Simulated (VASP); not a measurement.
Here is a VASP 6.6.1 calculation.

The input INCAR:

```
ALGO = Normal
EDIFF = 1E-6
ENCUT = 500
GGA = PE
GGA_COMPAT = False
ISIF = 2
ISMEAR = 0
LASPH = True
LCHARG = True
LELF = True
LREAL = False
LVHAR = True
LWAVE = False
NBANDS = 34
NELM = 120
PREC = Accurate
SIGMA = 0.1
```

KPOINTS

```
k-points
0
Gamma
  6 6 4
```

File POSCAR:

```
CsAs3
1.0
    0.0000000000      4.7133781124      0.0000000000
    0.0000000000      0.0000000000      4.7133781124
    9.4267562248      0.0000000000      0.0000000000
Cs As
2 6
Direct
    0.0000000000      0.0000000000      0.5000000000
    0.0000000000      0.0000000000      0.0000000000
    0.5000000000      0.5000000000      0.0000000000
    0.5000000000      0.5000000000      0.5000000000
    0.0000000000      0.5000000000      0.2500000000
    0.0000000000      0.5000000000      0.7500000000
    0.5000000000      0.0000000000      0.2500000000
    0.5000000000      0.0000000000      0.7500000000
```

Potentials or basis: VASP PAW PBE potentials, release 64 (Cs_sv, As).

Launch:

```sh
$ cat potpaw_PBE.64/Cs_sv/POTCAR potpaw_PBE.64/As/POTCAR > POTCAR
$ mpirun -np 1 vasp_std > vasp.out
```

Task: Estimate the band gap on the k mesh.

Result: Zero (bands 24 and 25 overlap by 1.43 eV).

Task: What does it give for the pressure?

Result: 0.2 GPa.

Caveat: spin-orbit coupling is left out, which moves the levels of the heavy elements.

Time and hardware: the PBE single point behind this (8 atoms in its input) needed 5 min of wall time on one MPI rank of Intel Xeon (Emerald Rapids). The host was shared with other jobs.
